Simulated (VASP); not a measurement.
Sr, 2 atoms in the cell. Symmetry: P6_3/mmc, No. 194, hexagonal system. The conventional cell has a = 4.300 Å, b = 4.300 Å, c = 7.739 Å, α = 90.00°, β = 90.00°, γ = 120.00°. Sr (site symmetry -6m2) has 12 Sr at 4.30 to 4.60 Å within 5.6 Å. This isn't the form of Sr at room conditions, which is fcc.

- Program: VASP 6.6.1
- Task: single point
- Functional: PBE
- Potentials or basis: VASP PAW PBE potentials, release 64 (Sr_sv)
- Cutoff: 520 eV
- k mesh: 15 × 15 × 8
- Occupations: gaussian, width 0.15 eV
- Spin: no spin polarisation
- Dipole correction: no
- Further INCAR settings: ALGO = Fast; EDIFF = 1e-06; NBANDS = 17

Potentials or basis: VASP PAW PBE potentials, release 64 (Sr_sv).

Launch:

```sh
$ cat potpaw_PBE.64/Sr_sv/POTCAR > POTCAR
$ mpirun -np 1 vasp_std > vasp.out
```

Hardware: 1 thread of AMD EPYC 9R45 96-Core Processor (Zen 5), on a shared host.

Question: How long does it take, and how much memory?

Answer: It took 2.3 min on 1 thread of AMD EPYC 9R45 96-Core Processor (Zen 5), on a shared host, peak memory 0.37 GiB. Counts: scf iterations 13, k points 135.
